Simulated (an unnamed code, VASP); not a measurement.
# Ti: VASP beside the unnamed code

```
Ti
1.0
     2.95000    0.00000    0.00000
    -1.47500    2.55477    0.00000
     0.00000    0.00000    5.06088
Ti
2
Direct
  0.33333 0.66667 0.25000
  0.66667 0.33333 0.75000
```

Change from the starting cell: strain +0.000 along x and y, +0.080 along z, atoms carried along.

Alike in both runs: task single point; functional PBEsol; k mesh 18 × 18 × 10; occupations gaussian, width 0.15 eV; no spin polarisation.

|  | VASP | unnamed code |
| --- | --- | --- |
| version | VASP 6.6.1 | unnamed code |
| potentials or method | VASP PAW PBE potentials, release 64 (Ti_sv) | scalar-relativistic, plane waves, PAW |
| plane-wave cutoff (eV) | 520 | 420 |
| valence electrons in the cell | 24 | 24 |

```tsv
	VASP	unnamed code	unnamed code less VASP
gap on the k mesh at the Fermi level (eV)	none	none	-
pressure (GPa)	-12.4	-12.2	+0.17
traceless stress, the component that is largest in VASP (GPa)	-4.73	-4.79	-0.057
```

VASP's potentials were made for PBE, not for PBEsol. A gap of «none» marks a metal or a gap that the smearing closes. With one functional, cell and mesh, what is left measures potentials, basis and numerics.

Cost of the runs:

- unnamed code: 13 s of wall time on 1 thread of an Intel Xeon at 2.5 GHz (Skylake/Cascade Lake), started by `dft run input.yaml --threads 1 --pin off --max-ram 2560MiB --backend cpu --events-out ev --progress --plain --runs-dir out`.

Each time is that of a single run on a host shared with other jobs, which can slow it. A run may also have computed things that aren't shown. The unnamed code was a development build.
